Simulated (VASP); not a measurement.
# ZnSiP2 (I-42d) in VASP: single point with PBE+D3(BJ)

Aim: the single point of ZnSiP2 with PBE+D3(BJ).

All numbers are computed with VASP 6.6.1; they aren't measurements. Logs are shortened: lines on timing, memory, paths and dates and some standing lists are left out, and cuts for length are marked.

## Step 1: The cell of the first run

The structure is tetragonal, space group I-42d (No. 122). Conventional cell: a = 5.373 Å, b = 5.373 Å, c = 10.460 Å, α = 90.00°, β = 90.00°, γ = 90.00°. Within 3.1 Å of Zn (site symmetry -4) lie 4 P at 2.36 Å. Si (site symmetry -4) has 4 P at 2.25 Å within 3.0 Å. Within 3.0 Å of P (site symmetry 2) lie 2 Si at 2.25 Å and 2 Zn at 2.36 Å.

## Step 2: Single point, PBE+D3(BJ)

The input, INCAR:

```
SYSTEM = ZnSiP2
PREC = Accurate
ENCUT = 500
EDIFF = 1E-6
ISMEAR = 0
SIGMA = 0.01
LREAL = .FALSE.
LASPH = .TRUE.
NELM = 120
ALGO = Normal
ISIF = 2
LWAVE = .FALSE.
LCHARG = .FALSE.
GGA = PE
IVDW = 12
NBANDS = 36
ISYM = 0
GGA_COMPAT = .FALSE.
```

The input, KPOINTS:

```
regular mesh
0
G
  4 4 5
  0 0 0
```

The input, POSCAR:

```
ZnSiP2
1.0
   -2.6867030000      2.6867030000      5.2300310000
    2.6867030000     -2.6867030000      5.2300310000
    2.6867030000      2.6867030000     -5.2300310000
Zn Si P
2 2 4
Direct
    0.0000000000      0.0000000000      0.0000000000
    0.7500000000      0.2500000000      0.5000000000
    0.5000000000      0.5000000000      0.0000000000
    0.2500000000      0.7500000000      0.5000000000
    0.3750000000      0.3923010000      0.5173010000
    0.8750000000      0.8576990000      0.4826990000
    0.6076990000      0.1250000000      0.9826990000
    0.1423010000      0.6250000000      0.0173010000
```

Potentials or basis: VASP PAW PBE potentials, release 64 (Zn, Si, P).

Run with:

```sh
$ cat potpaw_PBE.64/Zn/POTCAR potpaw_PBE.64/Si/POTCAR potpaw_PBE.64/P/POTCAR > POTCAR
$ mpirun -np 1 vasp_std > vasp.out
```

OUTCAR:

```text
SYSTEM = ZnSiP2
   PREC = Accurate
   ENCUT = 500
   EDIFF = 1E-6
   ISMEAR = 0
   LREAL = .FALSE.
   LASPH = .TRUE.
   NELM = 120
   ISIF = 2
   GGA = PE
   IVDW = 12
   ISYM = 0
 IVDW          = 12

 ion  position               nearest neighbor table
   1  0.000  0.000  0.000-   5 2.36   7 2.36   8 2.36   6 2.36
   2  0.750  0.250  0.500-   8 2.36   5 2.36   6 2.36   7 2.36
   3  0.500  0.500  0.000-   5 2.25   6 2.25   7 2.25   8 2.25
   4  0.250  0.750  0.500-   5 2.25   6 2.25   7 2.25   8 2.25
   5  0.375  0.392  0.517-   3 2.25   4 2.25   2 2.36   1 2.36
   6  0.875  0.858  0.483-   3 2.25   4 2.25   1 2.36   2 2.36
   7  0.608  0.125  0.983-   3 2.25   4 2.25   2 2.36   1 2.36
   8  0.142  0.625  0.017-   3 2.25   4 2.25   1 2.36   2 2.36

IMPORTANT INFORMATION: All symmetrisations will be switched off!
NOSYMM: (Re-)initialisation of all symmetry stuff for point group C_1.

----------------------------------------------------------------------------------------

                                     Primitive cell

  volume of cell :     151.0093

  direct lattice vectors                    reciprocal lattice vectors
    -2.686703000  2.686703000  5.230031000     0.000000000  0.186101702  0.095601728
     2.686703000 -2.686703000  5.230031000     0.186101702  0.000000000  0.095601728
     2.686703000  2.686703000 -5.230031000     0.186101702  0.186101702  0.000000000

  length of vectors
     6.464516245  6.464516245  6.464516245     0.209221255  0.209221255  0.263187550

  position of ions in fractional coordinates (direct lattice)
     0.000000000  0.000000000  0.000000000
     0.750000000  0.250000000  0.500000000
     0.500000000  0.500000000  0.000000000
     0.250000000  0.750000000  0.500000000
     0.375000000  0.392301000  0.517301000
     0.875000000  0.857699000  0.482699000
     0.607699000  0.125000000  0.982699000
     0.142301000  0.625000000  0.017301000

  ion indices of the primitive-cell ions
   primitive index   ion index
                 1           1
                 2           2
                 3           3
                 4           4
                 5           5
                 6           6
                 7           7
                 8           8

----------------------------------------------------------------------------------------

 KPOINTS: regular mesh

Automatic generation of k-mesh.
 Grid dimensions read from file:
 generate k-points for:    4    4    5

 Generating k-lattice:

  Cartesian coordinates                     Fractional coordinates (reciprocal lattice)
     0.000000000  0.046525425  0.023900432     0.250000000  0.000000000 -0.000000000
     0.046525425  0.000000000  0.023900432     0.000000000  0.250000000 -0.000000000
     0.037220340  0.037220340  0.000000000     0.000000000  0.000000000  0.200000000

  Length of vectors
     0.052305314  0.052305314  0.052637510

  Shift w.r.t. Gamma in fractional coordinates (k-lattice)
     0.000000000  0.000000000  0.000000000

 -----------------------------------------------------------------------------
|                                                                             |
|           W    W    AA    RRRRR   N    N  II  N    N   GGGG   !!!           |
|           W    W   A  A   R    R  NN   N  II  NN   N  G    G  !!!           |
|           W    W  A    A  R    R  N N  N  II  N N  N  G       !!!           |
|           W WW W  AAAAAA  RRRRR   N  N N  II  N  N N  G  GGG   !            |
|           WW  WW  A    A  R   R   N   NN  II  N   NN  G    G                |
|           W    W  A    A  R    R  N    N  II  N    N   GGGG   !!!           |
|                                                                             |
|     Your reciprocal lattice and k-lattice belong to different lattice       |
|     classes:                                                                |
|                                                                             |
|        The reciprocal lattice is body-centered tetragonal,                  |
|        whereas your k-lattice is base-centered monoclinic.                  |
|                                                                             |
|     Results are often still useful ...                                      |
|                                                                             |
 -----------------------------------------------------------------------------

 WARNING: IBZKPT: internal override: KBLOWUP is changed to .FALSE.
      ... skipping the blow-up phase ...

 Subroutine IBZKPT returns following result:
 ===========================================

 Found     42 irreducible k-points:

 Following reciprocal coordinates:
            Coordinates               Weight
  0.000000  0.000000  0.000000      1.000000
  0.250000  0.000000  0.000000      2.000000
  0.500000  0.000000  0.000000      1.000000
  0.000000  0.250000  0.000000      2.000000
  0.250000  0.250000  0.000000      2.000000
  0.500000  0.250000  0.000000      2.000000
[... 16 lines left out ...]
  0.000000 -0.250000  0.200000      2.000000
  0.250000 -0.250000  0.200000      2.000000
 [... further k-points ...]
   k-points           NKPTS =     42   k-points in BZ     NKDIM =     42   number of bands    NBANDS=     36
   number of dos      NEDOS =    301   number of ions     NIONS =      8
   total plane-waves  NPLWV = 110592
   dimension x,y,z NGX =    48 NGY =   48 NGZ =   48
   dimension x,y,z NGXF=    96 NGYF=   96 NGZF=   96
   ions per type =               2   2   4
   NGX,Y,Z   is equivalent  to a cutoff of  12.34, 12.34, 12.34 a.u.
   NGXF,Y,Z  is equivalent  to a cutoff of  24.69, 24.69, 24.69 a.u.
 SYSTEM =  ZnSiP2
   PREC   = accura    normal or accurate (medium, high low for compatibility)
   ISTART =      0    job   : 0-new  1-cont  2-samecut
   ICHARG =      2    charge: 1-file 2-atom 10-const
   ISPIN  =      1    spin polarized calculation?
   LNONCOLLINEAR =      F non collinear calculations
   LSORBIT =      F    spin-orbit coupling
   LASPH  =      T    aspherical Exc in radial PAW
   ENCUT  =  500.0 eV  36.75 Ry    6.06 a.u.  11.79 11.79 11.79*2*pi/ulx,y,z
   NELM   =    120;   NELMIN=  2; NELMDL= -5     # of ELM steps
   EDIFF  = 0.1E-05   stopping-criterion for ELM
   LREAL  =      F    real-space projection
   EDIFFG = 0.1E-04   stopping-criterion for IOM
   NSW    =      0    number of steps for IOM
   IBRION =     -1    ionic relax: 0-MD 1-quasi-New 2-CG
   NFREE  =      0    steps in history (QN), initial steepest desc. (CG)
   ISIF   =      2    stress and relaxation
   ISYM   =      0    0-nonsym 1-usesym 2-fastsym
   POTIM  = 0.5000    time-step for ionic-motion
   TEBEG  =    0.0;   TEEND  =   0.0 temperature during run
   PSTRESS=    0.0 pullay stress
   NELECT =      52.0000    total number of electrons
   NUPDOWN=      -1.0000    fix difference up-down
   EMIN   =  10.00;   EMAX   =-10.00  energy-range for DOS
   EFERMI =   0.00;   METHOD = LEGACY
   ISMEAR =     0;   SIGMA  =   0.01  broadening in eV -4-tet -1-fermi 0-gaus
   EFERMI_NEDOS =   21; number of points for ismear=-14 and -15
   IALGO  =     38    algorithm
   IMIX   =      4    mixing-type and parameters
     AMIX     =   0.40;   BMIX     =  1.00
     AMIX_MAG =   1.60;   BMIX_MAG =  1.00
  volume/ion in A,a.u.               =      18.88       127.38
  Fermi-wavevector in a.u.,A,eV,Ry     =   1.147470  2.168404 17.914626  1.316688
  Thomas-Fermi vector in A             =   2.284150
   LORBIT       =      0    0 simple, 1 ext, 2 COOP (PROOUT), +10 PAW based schemes
   GGA     = PE    functional components
   LHFCALC =     F    Hartree Fock is set to
   AEXX    =    0.0000 exact exchange contribution
   IVDW    =    12    specifies the selected vdW correction
   LEPSILON=     F    determine dielectric tensor
   LRPA    =     F    only Hartree local field effects (RPA)
 non-spin polarized calculation
 Gauss-broadening in eV      SIGMA  =   0.01
  energy-cutoff  :      500.00
  volume of cell :      151.01
 maximum number of plane-waves:      3846
   NGX = 23   NGY = 23   NGZ = 23

 number of electron      52.0000018 magnetization

 Free energy of the ion-electron system (eV)
  ---------------------------------------------------
  ext. energy  EPLUGINS =         0.00000000
  ---------------------------------------------------
  free energy    TOTEN  =       -37.17721366 eV

  energy without entropy =      -37.17721366  energy(sigma->0) =      -37.17721366

 E-fermi :   4.7338     XC(G=0):  -9.8100

 val. band max:        4.6470049646   @ k =   0.0000   0.0000   0.0000
 cond. band min:       5.9630002429   @ k =   0.0000   0.0000   0.0000
 fundamental gap:      1.3159952784
 Fermi energy:         4.7337530032

 k-point     1 :       0.0000    0.0000    0.0000
  band No.  band energies     occupation
      1      -8.4115      2.00000
      2      -5.4690      2.00000
      3      -5.4605      2.00000
      4      -5.4605      2.00000
      5      -3.9516      2.00000
      6      -2.1558      2.00000
[... 28 lines left out ...]
     35       9.8692      0.00000
     36      10.2804      0.00000

 k-point     2 :       0.2500    0.0000    0.0000
  band No.  band energies     occupation
      1      -8.1352      2.00000
      2      -6.0656      2.00000
      3      -5.6443      2.00000
      4      -5.5673      2.00000
      5      -3.4416      2.00000
      6      -2.3384      2.00000
[... 28 lines left out ...]
     35       9.7064      0.00000
     36      10.5778      0.00000

 k-point     3 :       0.5000    0.0000    0.0000
  band No.  band energies     occupation
      1      -7.6278      2.00000
      2      -6.8119      2.00000
      3      -5.7970      2.00000
      4      -5.6677      2.00000
      5      -3.0758      2.00000
      6      -2.4909      2.00000
[... 28 lines left out ...]
     35       9.9630      0.00000
     36      10.3797      0.00000

 k-point     4 :       0.0000    0.2500    0.0000
  band No.  band energies     occupation
      1      -8.1352      2.00000
      2      -6.0656      2.00000
      3      -5.6443      2.00000
      4      -5.5673      2.00000
      5      -3.4416      2.00000
      6      -2.3384      2.00000
[... 28 lines left out ...]
     35       9.7064      0.00000
     36      10.5778      0.00000

 k-point     5 :       0.2500    0.2500    0.0000
  band No.  band energies     occupation
      1      -7.7712      2.00000
      2      -6.4671      2.00000
      3      -5.8740      2.00000
      4      -5.7291      2.00000
      5      -3.0212      2.00000
      6      -2.4569      2.00000
[... 655 lines left out ...]
 k-point    22 :      -0.2500    0.5000    0.2000
  band No.  band energies     occupation
      1      -7.6125      2.00000
      2      -6.8421      2.00000
      3      -6.0226      2.00000
      4      -5.5175      2.00000
      5      -2.8752      2.00000
      6      -2.5224      2.00000
[... 28 lines left out ...]
     35       9.8015      0.00000
     36       9.9757      0.00000

 k-point    23 :       0.0000   -0.2500    0.2000
  band No.  band energies     occupation
      1      -8.2015      2.00000
      2      -5.9474      2.00000
      3      -5.6048      2.00000
      4      -5.5580      2.00000
      5      -3.5100      2.00000
      6      -2.2973      2.00000
[... 28 lines left out ...]
     35       9.6475      0.00000
     36      10.5496      0.00000

 k-point    24 :       0.2500   -0.2500    0.2000
  band No.  band energies     occupation
      1      -7.7615      2.00000
      2      -6.5071      2.00000
      3      -6.0866      2.00000
      4      -5.4600      2.00000
      5      -3.0982      2.00000
      6      -2.4608      2.00000
[... 28 lines left out ...]
     35      10.5606      0.00000
     36      10.6896      0.00000

 [... further k-points ...]

------------------------ aborting loop because EDIFF is reached ----------------------------------------

 Edisp (eV)   -2.79948

 E8    (eV) :    -1.1176

  FORCE on cell =-STRESS in cart. coord.  units (eV):
  Direction    XX          YY          ZZ          XY          YZ          ZX
  --------------------------------------------------------------------------------------
  -------------------------------------------------------------------------------------
  Total      -0.93617    -0.93617    -1.03660    -0.01158    -0.00588    -0.00587
  in kB      -9.93252    -9.93253   -10.99815    -0.12284    -0.06244    -0.06231
  external pressure =      -10.29 kB  Pullay stress =        0.00 kB

 VOLUME and BASIS-vectors are now :
 -----------------------------------------------------------------------------
  energy-cutoff  :      500.00
  volume of cell :      151.01
      direct lattice vectors                 reciprocal lattice vectors
    -2.686703000  2.686703000  5.230031000     0.000000000  0.186101702  0.095601728
     2.686703000 -2.686703000  5.230031000     0.186101702  0.000000000  0.095601728
     2.686703000  2.686703000 -5.230031000     0.186101702  0.186101702  0.000000000

 POSITION                                       TOTAL-FORCE (eV/Angst)
 -----------------------------------------------------------------------------------
      0.00000      0.00000      0.00000         0.000349      0.000620     -0.000962
     -0.00000      2.68670      2.61502         0.000620      0.000349     -0.000963
      0.00000      0.00000      5.23003        -0.000257      0.000226     -0.000565
      2.68670     -0.00000      2.61502         0.000226     -0.000257     -0.000564
      1.43632      1.34335      1.30751        -0.024719      0.002177      0.000592
      1.25039      1.34335      6.53754         0.023387     -0.001784      0.000956
      1.34335      3.93709     -1.30751        -0.001754      0.023385      0.000934
      1.34335     -1.25039      3.92252         0.002148     -0.024717      0.000571
 -----------------------------------------------------------------------------------
    total drift:                               -0.000001     -0.000002     -0.000001

  FREE ENERGIE OF THE ION-ELECTRON SYSTEM (eV)
  ---------------------------------------------------
  free  energy   TOTEN  =       -39.9766986461 eV

  energy  without entropy=      -39.9766986461  energy(sigma->0) =      -39.97669865
```

Wall time 4.7 min (1 thread of Intel Xeon 8259CL, shared host); peak memory 0.43 GiB.

What came out:

| Quantity | Value |
| --- | --- |
| Free energy | -39.9767 eV |
| Pressure | -1.0 GPa |
| Largest force | 0.025 eV/Å |
| Band gap on the k mesh | 1.32 eV |
| Dispersion energy per atom | -0.350 eV |

Forces on the atoms (eV/Å):
```
Zn   0.000  0.001 -0.001
Zn   0.001  0.000 -0.001
Si   0.000  0.000 -0.001
Si   0.000  0.000 -0.001
P   -0.025  0.002  0.001
P    0.023 -0.002  0.001
P   -0.002  0.023  0.001
P    0.002 -0.025  0.001
```

Stress tensor (GPa, compression positive):
```
-0.99 -0.01 -0.01
-0.01 -0.99 -0.01
-0.01 -0.01 -1.10
```

Levels at points of the mesh, in eV from the valence-band top:
```csv
k point,band 23,band 24,band 25,band 26,band 27,band 28,band 29,band 30
"(0.00, 0.00, 0.00)",-2.34,-0.13,-0.13,0.00,1.32,1.90,2.65,3.32
"(0.50, 0.00, 0.00)",-2.17,-1.75,-1.45,-0.79,2.76,2.88,2.99,4.22
"(0.00, 0.50, 0.00)",-2.17,-1.75,-1.45,-0.79,2.76,2.88,2.99,4.22
"(0.50, 0.50, 0.00)",-1.04,-1.04,-0.55,-0.55,2.00,2.00,3.17,3.17
```

A k mesh can miss the band edges.
